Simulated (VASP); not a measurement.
# Pr3B (P6_3/mmc) in VASP: single point with PBE

Aim: the single point of Pr3B with PBE.

All numbers are computed with VASP 6.6.1; they aren't measurements. Logs are shortened: lines on timing, memory, paths and dates and some standing lists are left out, and cuts for length are marked.

## Step 1: The cell of the first run

The structure is hexagonal, space group P6_3/mmc (No. 194). The conventional cell has a = 6.795 Å, b = 6.795 Å, c = 5.020 Å, α = 90.00°, β = 90.00°, γ = 120.00°. Pr (site symmetry mm2) has 8 Pr at 3.12 to 3.59 Å and 4 B at 3.25 to 3.40 Å within 4.1 Å. B (site symmetry -6m2) has 12 Pr at 3.25 to 3.40 Å within 4.3 Å.

## Step 2: Single point, PBE

INCAR reads:

```
PREC = Accurate
ENCUT = 520
EDIFF = 1E-7
ISMEAR = 0
SIGMA = 0.1
LREAL = False
LASPH = True
NELM = 80
ALGO = Normal
ISIF = 2
LWAVE = False
LCHARG = True
GGA = PE
LELF = True
LVHAR = True
NBANDS = 52
```

KPOINTS reads:

```
regular mesh
0
Gamma
  3 3 4
```

POSCAR reads:

```
Pr3B
1.0
    6.7951865100      0.0000000000      0.0000000000
   -3.3975932600      5.8848041400      0.0000000000
    0.0000000000      0.0000000000      5.0199071800
Pr B
6 2
Direct
    0.8426685200      0.6853370400      0.7500000000
    0.3146629600      0.1573314800      0.7500000000
    0.1573314800      0.3146629600      0.2500000000
    0.6853370400      0.8426685200      0.2500000000
    0.1573314800      0.8426685200      0.2500000000
    0.8426685200      0.1573314800      0.7500000000
    0.3333333300      0.6666666700      0.7500000000
    0.6666666700      0.3333333300      0.2500000000
```

Potentials or basis: VASP PAW PBE potentials, release 64 (Pr, B).

Started as:

```bash
$ cat potpaw_PBE.64/Pr/POTCAR potpaw_PBE.64/B/POTCAR > POTCAR
$ mpirun -np 1 vasp_std > vasp.out
```

OUTCAR:

```text
PREC = Accurate
   ENCUT = 520
   EDIFF = 1E-7
   ISMEAR = 0
   LREAL = False
   LASPH = True
   NELM = 80
   ISIF = 2
   GGA = PE

 ion  position               nearest neighbor table
   1  0.843  0.685  0.750-   5 3.12   5 3.12   4 3.12   4 3.12   2 3.21   6 3.21
   2  0.315  0.157  0.750-   5 3.12   5 3.12   3 3.12   3 3.12   1 3.21   6 3.21
   3  0.157  0.315  0.250-   6 3.12   6 3.12   2 3.12   2 3.12   4 3.21   5 3.21
   4  0.685  0.843  0.250-   6 3.12   6 3.12   1 3.12   1 3.12   3 3.21   5 3.21
   5  0.157  0.843  0.250-   1 3.12   1 3.12   2 3.12   2 3.12   4 3.21   3 3.21
   6  0.843  0.157  0.750-   3 3.12   3 3.12   4 3.12   4 3.12   2 3.21   1 3.21
   7  0.333  0.667  0.750-
   8  0.667  0.333  0.250-

  LATTYP: Found a hexagonal cell.
 ALAT       =     6.7951865100
 C/A-ratio  =     0.7387445764

  Lattice vectors:

 A1 = (   6.7951865100,   0.0000000000,   0.0000000000)
 A2 = (  -3.3975932600,   5.8848041400,   0.0000000000)
 A3 = (   0.0000000000,   0.0000000000,   5.0199071800)

Analysis of symmetry for initial positions (statically):
=====================================================================
 Subroutine PRICEL returns:
 Original cell was already a primitive cell.

 Routine SETGRP: Setting up the symmetry group for a
 hexagonal supercell.

 Subroutine GETGRP returns: Found 24 space group operations
 (whereof 12 operations were pure point group operations)
 out of a pool of 24 trial point group operations.

The static configuration has the point symmetry D_3d.
 The point group associated with its full space group is D_6h.

Analysis of symmetry for dynamics (positions and initial velocities):
=====================================================================
 Subroutine PRICEL returns:
 Original cell was already a primitive cell.

 Routine SETGRP: Setting up the symmetry group for a
 hexagonal supercell.

 Subroutine GETGRP returns: Found 24 space group operations
 (whereof 12 operations were pure point group operations)
 out of a pool of 24 trial point group operations.

The dynamic configuration has the point symmetry D_3d.
 The point group associated with its full space group is D_6h.

 Subroutine INISYM returns: Found 24 space group operations
 (whereof 12 operations are pure point group operations),
 and found     1 'primitive' translations

----------------------------------------------------------------------------------------

                                     Primitive cell

  volume of cell :     200.7378

  direct lattice vectors                    reciprocal lattice vectors
     6.795186510  0.000000000  0.000000000     0.147162995  0.084964595  0.000000000
    -3.397593260  5.884804140  0.000000000     0.000000000  0.169929190  0.000000000
     0.000000000  0.000000000  5.019907180     0.000000000  0.000000000  0.199206871

  length of vectors
     6.795186510  6.795186512  5.019907180     0.169929190  0.169929190  0.199206871

  position of ions in fractional coordinates (direct lattice)
     0.842668520  0.685337040  0.750000000
     0.314662960  0.157331480  0.750000000
     0.157331480  0.314662960  0.250000000
     0.685337040  0.842668520  0.250000000
     0.157331480  0.842668520  0.250000000
     0.842668520  0.157331480  0.750000000
     0.333333330  0.666666670  0.750000000
     0.666666670  0.333333330  0.250000000

  ion indices of the primitive-cell ions
   primitive index   ion index
                 1           1
                 2           2
                 3           3
                 4           4
                 5           5
                 6           6
                 7           7
                 8           8

----------------------------------------------------------------------------------------

 KPOINTS: regular mesh

Automatic generation of k-mesh.
 Grid dimensions read from file:
 generate k-points for:    3    3    4

 Generating k-lattice:

  Cartesian coordinates                     Fractional coordinates (reciprocal lattice)
     0.049054332  0.028321532  0.000000000     0.333333333 -0.000000000  0.000000000
     0.000000000  0.056643063  0.000000000     0.000000000  0.333333333  0.000000000
     0.000000000  0.000000000  0.049801718     0.000000000  0.000000000  0.250000000

  Length of vectors
     0.056643063  0.056643063  0.049801718

  Shift w.r.t. Gamma in fractional coordinates (k-lattice)
     0.000000000  0.000000000  0.000000000

 Subroutine IBZKPT returns following result:
 ===========================================

 Found      9 irreducible k-points:

 Following reciprocal coordinates:
            Coordinates               Weight
  0.000000  0.000000  0.000000      1.000000
  0.333333 -0.000000  0.000000      6.000000
  0.333333  0.333333  0.000000      2.000000
  0.000000  0.000000  0.250000      2.000000
  0.333333 -0.000000  0.250000     12.000000
  0.333333  0.333333  0.250000      4.000000
  0.000000  0.000000  0.500000      1.000000
  0.333333 -0.000000  0.500000      6.000000
  0.333333  0.333333  0.500000      2.000000
   k-points           NKPTS =      9   k-points in BZ     NKDIM =      9   number of bands    NBANDS=     52
   number of dos      NEDOS =    301   number of ions     NIONS =      8
   total plane-waves  NPLWV = 116640
   dimension x,y,z NGX =    54 NGY =   54 NGZ =   40
   dimension x,y,z NGXF=   108 NGYF=  108 NGZF=   80
   ions per type =               6   2
   NGX,Y,Z   is equivalent  to a cutoff of  13.21, 13.21, 13.25 a.u.
   NGXF,Y,Z  is equivalent  to a cutoff of  26.42, 26.42, 26.49 a.u.
 SYSTEM =  unknown system
   PREC   = accura    normal or accurate (medium, high low for compatibility)
   ISTART =      0    job   : 0-new  1-cont  2-samecut
   ICHARG =      2    charge: 1-file 2-atom 10-const
   ISPIN  =      1    spin polarized calculation?
   LNONCOLLINEAR =      F non collinear calculations
   LSORBIT =      F    spin-orbit coupling
   LASPH  =      T    aspherical Exc in radial PAW
   ENCUT  =  520.0 eV  38.22 Ry    6.18 a.u.  12.63 12.63  9.33*2*pi/ulx,y,z
   NELM   =     80;   NELMIN=  2; NELMDL= -5     # of ELM steps
   EDIFF  = 0.1E-06   stopping-criterion for ELM
   LREAL  =      F    real-space projection
   EDIFFG = 0.1E-05   stopping-criterion for IOM
   NSW    =      0    number of steps for IOM
   IBRION =     -1    ionic relax: 0-MD 1-quasi-New 2-CG
   NFREE  =      0    steps in history (QN), initial steepest desc. (CG)
   ISIF   =      2    stress and relaxation
   ISYM   =      2    0-nonsym 1-usesym 2-fastsym
   POTIM  = 0.5000    time-step for ionic-motion
   TEBEG  =    0.0;   TEEND  =   0.0 temperature during run
   PSTRESS=    0.0 pullay stress
   NELECT =      84.0000    total number of electrons
   NUPDOWN=      -1.0000    fix difference up-down
   EMIN   =  10.00;   EMAX   =-10.00  energy-range for DOS
   EFERMI =   0.00;   METHOD = LEGACY
   ISMEAR =     0;   SIGMA  =   0.10  broadening in eV -4-tet -1-fermi 0-gaus
   EFERMI_NEDOS =   21; number of points for ismear=-14 and -15
   IALGO  =     38    algorithm
   IMIX   =      4    mixing-type and parameters
     AMIX     =   0.40;   BMIX     =  1.00
     AMIX_MAG =   1.60;   BMIX_MAG =  1.00
  volume/ion in A,a.u.               =      25.09       169.33
  Fermi-wavevector in a.u.,A,eV,Ry     =   1.224498  2.313967 20.400527  1.499396
  Thomas-Fermi vector in A             =   2.359571
   LORBIT       =      0    0 simple, 1 ext, 2 COOP (PROOUT), +10 PAW based schemes
   GGA     = PE    functional components
   LHFCALC =     F    Hartree Fock is set to
   AEXX    =    0.0000 exact exchange contribution
   IVDW    =     0    specifies the selected vdW correction
   LEPSILON=     F    determine dielectric tensor
   LRPA    =     F    only Hartree local field effects (RPA)
 non-spin polarized calculation
 Gauss-broadening in eV      SIGMA  =   0.10
  energy-cutoff  :      520.00
  volume of cell :      200.74
 maximum number of plane-waves:      5455
 NGX is ok and might be reduce to    50
   NGX = 25   NGY = 25   NGZ = 19

 number of electron      84.0000009 magnetization

 Free energy of the ion-electron system (eV)
  ---------------------------------------------------
  ext. energy  EPLUGINS =         0.00000000
  ---------------------------------------------------
  free energy    TOTEN  =       -40.12799280 eV

  energy without entropy =      -39.88023872  energy(sigma->0) =      -40.00411576

 E-fermi :   6.4778     XC(G=0): -10.5899

 val. band max:        6.4618911625   @ k =   0.3333   0.3333   0.2500
 cond. band min:       6.4838277474   @ k =   0.3333  -0.0000   0.0000
 fundamental gap:      0.0219365849
 Fermi energy:         6.4778354093

 k-point     1 :       0.0000    0.0000    0.0000
  band No.  band energies     occupation
      1     -29.5175      2.00000
      2     -29.1463      2.00000
      3     -29.1463      2.00000
      4     -28.9140      2.00000
      5     -28.8480      2.00000
      6     -28.8480      2.00000
[... 44 lines left out ...]
     51       6.7474      0.00014
     52       6.8000      0.00001

 k-point     2 :       0.3333   -0.0000    0.0000
  band No.  band energies     occupation
      1     -29.4872      2.00000
      2     -29.1809      2.00000
      3     -29.1481      2.00000
      4     -28.9005      2.00000
      5     -28.8608      2.00000
      6     -28.8464      2.00000
[... 44 lines left out ...]
     51       6.7499      0.00012
     52       6.7762      0.00002

 k-point     3 :       0.3333    0.3333    0.0000
  band No.  band energies     occupation
      1     -29.4696      2.00000
      2     -29.1764      2.00000
      3     -29.1764      2.00000
      4     -28.8688      2.00000
      5     -28.8688      2.00000
      6     -28.8656      2.00000
[... 44 lines left out ...]
     51       6.7736      0.00003
     52       6.7788      0.00002
[... 221 lines left out ...]
 k-point     8 :       0.3333   -0.0000    0.5000
  band No.  band energies     occupation
      1     -29.1974      2.00000
      2     -29.1974      2.00000
      3     -29.0283      2.00000
      4     -29.0283      2.00000
      5     -28.9979      2.00000
      6     -28.9979      2.00000
[... 44 lines left out ...]
     51       6.7503      0.00012
     52       6.7514      0.00011

 k-point     9 :       0.3333    0.3333    0.5000
  band No.  band energies     occupation
      1     -29.1782      2.00000
      2     -29.1782      2.00000
      3     -29.0485      2.00000
      4     -29.0485      2.00000
      5     -28.9980      2.00000
      6     -28.9980      2.00000
[... 44 lines left out ...]
     51       6.7532      0.00010
     52       6.7539      0.00009

------------------------ aborting loop because EDIFF is reached ----------------------------------------

  FORCE on cell =-STRESS in cart. coord.  units (eV):
  Direction    XX          YY          ZZ          XY          YZ          ZX
  --------------------------------------------------------------------------------------
  -------------------------------------------------------------------------------------
  Total      -14.9568153    -14.9568152    -15.4243854      0.0000000      0.0000000      0.0000000
  in kB     -119.3769916   -119.3769916   -123.1088768      0.0000001      0.0000000      0.0000000
  external PRESSURE =    -120.6209533 kB  Pullay stress =       0.0000000 kB

 VOLUME and BASIS-vectors are now :
 -----------------------------------------------------------------------------
  energy-cutoff  :      520.00
  volume of cell :      200.74
      direct lattice vectors                 reciprocal lattice vectors
     6.795186510  0.000000000  0.000000000     0.147162995  0.084964595  0.000000000
    -3.397593260  5.884804140  0.000000000     0.000000000  0.169929190  0.000000000
     0.000000000  0.000000000  5.019907180     0.000000000  0.000000000  0.199206871

 POSITION                                       TOTAL-FORCE (eV/Angst)
 -----------------------------------------------------------------------------------
      3.39759      4.03307      3.76493         0.000000     -1.246987      0.000000
      1.60365      0.92586      3.76493         1.079922      0.623493      0.000000
     -0.00000      1.85173      1.25498        -0.000000      1.246987     -0.000000
      1.79395      4.95894      1.25498        -1.079922     -0.623493      0.000000
     -1.79395      4.95894      1.25498         1.079922     -0.623493     -0.000000
      5.19154      0.92586      3.76493        -1.079922      0.623493      0.000000
     -0.00000      3.92320      3.76493         0.000000      0.000000      0.000000
      3.39759      1.96160      1.25498         0.000000      0.000000      0.000000
 -----------------------------------------------------------------------------------
    total drift:                               -0.000048      0.000028     -0.000000

  FREE ENERGIE OF THE ION-ELECTRON SYSTEM (eV)
  ---------------------------------------------------
  free  energy   TOTEN  =       -40.1279927958 eV

  energy  without entropy=      -39.8802387244  energy(sigma->0) =      -40.00411576
```

Wall time 22 min (1 thread of Intel Xeon 8259CL, shared host); peak memory 0.38 GiB.

What came out:

```
Free energy            : -40.1280 eV
Pressure               : -12.1 GPa
Largest force          : 1.247 eV/Å
Band gap on the k mesh : zero (band 42 reaches 6.52 eV, above the bottom of band 43 at 6.35 eV)
```

Forces on the atoms (eV/Å):
```
Pr   0.000 -1.247  0.000
Pr   1.080  0.623  0.000
Pr   0.000  1.247  0.000
Pr  -1.080 -0.623  0.000
Pr   1.080 -0.623  0.000
Pr  -1.080  0.623  0.000
B    0.000  0.000  0.000
B    0.000  0.000  0.000
```

Stress tensor (GPa, compression positive):
```
-11.94   0.00   0.00
  0.00 -11.94   0.00
  0.00   0.00 -12.31
```

Caveat: spin-orbit coupling is left out, which moves the levels of the heavy elements; without U or exact exchange the f levels are misplaced, which can close gaps and shift moments and volumes; forces of over 1 eV/Å act on the atoms, so gaps and moduli don't describe the material at rest. Spin polarisation is off, so any magnetic state and its effect on volume and gap are missing.
